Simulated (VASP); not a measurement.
A run of VASP 6.6.1 is set up as follows.

INCAR

```
SYSTEM = BP
  ALGO = Normal
  EDIFF = 1E-8
  ENCUT = 500
  GGA = PE
  GGA_COMPAT = .FALSE.
  IBRION = 8
  ISIF = 2
  ISMEAR = 0
  LASPH = .TRUE.
  LCHARG = .FALSE.
  LEPSILON = .TRUE.
  LREAL = .FALSE.
  LWAVE = .FALSE.
  NELM = 120
  NSW = 1
  PREC = Accurate
  SIGMA = 0.01
```

Contents of KPOINTS:

```
k-points
0
G
  9 9 9
  0 0 0
```

File POSCAR:

```
BP
1.0
    0.0000000000      2.2740492018      2.2740492018
    2.2740492018      0.0000000000      2.2740492018
    2.2740492018      2.2740492018      0.0000000000
B P
1 1
Direct
    0.0000000000      0.0000000000      0.0000000000
    0.7500000000      0.7500000000      0.7500000000
```

Potentials or basis: VASP PAW PBE potentials, release 64 (B, P).

Command:

```sh
$ cat potpaw_PBE.64/B/POTCAR potpaw_PBE.64/P/POTCAR > POTCAR
$ mpirun -np 1 vasp_std > vasp.out
```

**Question.** Predict the electronic dielectric tensor (diagonal).

**Answer.** 9.35.

**Question.** Estimate the Born charges (mean of the diagonal).

**Answer.** B -0.47; P +0.47 e.

**Question.** What does it give for the highest phonon frequency at Γ, LO-TO splitting left out?

**Answer.** 799 cm⁻¹.

Phonon frequencies in cm⁻¹ (negative: imaginary):
```csv
q point,frequencies
"(0.000, 0.000, 0.000)",0 0 0 799 799 799
```

Cost: the PBE phonon run behind this took 1.8 min on one MPI rank of Intel Xeon 8481C. The host was shared with other jobs, which can slow a run.
